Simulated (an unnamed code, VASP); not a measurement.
# O in VASP and in the unnamed code

```xyz
2
Lattice="9.0000 0.0000 0.0000 0.0000 9.2000 0.0000 0.0000 0.0000 10.2000" Properties=species:S:1:pos:R:3 pbc="T T T"
O     4.5000    4.6000    4.4972
O     4.5000    4.6000    5.7028
```

Alike in both runs: functional r2SCAN; k mesh 1 × 1 × 1; occupations fermi-dirac, width 0.01 eV; collinear spin.

The unnamed code relaxed the structure, and its values are those at the end. VASP's run is a single point on that final structure, the one shown.

```csv
,VASP,unnamed code
version,VASP 6.6.1,unnamed code
potentials or method,"VASP PAW PBE potentials, release 64 (O_h)","PAW with the unnamed code's default frozen-core files, scalar-relativistic"
plane-wave cutoff (eV),1480,500
valence electrons in the cell,12,12
```

The unnamed code gave:

| Property | Result |
| --- | --- |
| gap on the k mesh at the Fermi level (eV) | 3.41 |
| rms of the force components (eV/Å) | 0.001 |
| net moment per atom (μB) | 1.00 |
| size of the moment on the site where the two differ most (μB) | 0.57 |

Task: Which values does VASP return?

Result: gap on the k mesh at the Fermi level (eV): 3.46; rms of the force components (eV/Å): 0.038; net moment per atom (μB): 1.00; size of the moment on the site where the two differ most (μB): 0.65.

VASP's potentials were made for PBE, not for r2SCAN. Site moments also hang on the region over which each program counts them. With one functional, cell and mesh, what is left measures potentials, basis and numerics. The unnamed code's warnings: end state compared, stress scf threshold loose, xc potential rough in thin density.

Time and hardware:

- unnamed code: 187 s of wall time on 4 threads of an Arm Neoverse V1, started by `dft run input.yaml --threads 4 --pin off --max-ram 10240MiB --backend cpu --events-out ev --progress --plain --runs-dir out`.

Each run was timed once on a host shared with other jobs, which can slow it. The unnamed code's time covers its whole relaxation, of 5 steps. The unnamed code was a development build. These times show the scale of the cost.
